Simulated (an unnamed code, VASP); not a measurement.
**Cd3Se in VASP and in the unnamed code**

```
Cd Se
1.0
    -2.08098    2.08098    6.20646
     2.08098   -2.08098    6.20646
     2.08098    2.08098   -6.20646
Cd Se
3 1
Direct
  0.50000 0.50000 0.00000
  0.25000 0.75000 0.50000
  0.75000 0.25000 0.50000
  0.00000 0.00000 0.00000
```

Change from the starting cell: volume scaled by 1.06.

Alike in both runs: task single point; functional PBEsol; k mesh 9 × 9 × 9; occupations fermi-dirac, width 0.05 eV; no spin polarisation.

```csv
,VASP,unnamed code
version,VASP 6.6.1,unnamed code
potentials or method,"VASP PAW PBE potentials, release 64 (Cd, Se), cutoff 520 eV","all-electron LAPW, scalar-relativistic"
```

```tsv
	VASP	unnamed code	unnamed code less VASP
gap on the k mesh at the Fermi level (eV)	none	none	-
pressure (GPa)	-5.1	-5.2	-0.18
traceless stress, the component that is largest in VASP (GPa)	2.34	2.44	+0.107
```

VASP's potentials were made for PBE, not for PBEsol. A gap of «none» marks a metal or a gap that the smearing closes. The unnamed code ran all-electron here, and VASP with PAW potentials.

How long it took:

- unnamed code: 42 s of wall time on 2 threads of an Arm Neoverse V2, started by `dft run input.yaml --threads 2 --pin off --max-ram 8192MiB --backend cpu --events-out ev --progress --plain --runs-dir out`.

Each run was timed once on a host shared with other jobs, which can slow it. A run may also have computed things that aren't shown. The unnamed code was a development build. These times show the scale of the cost.
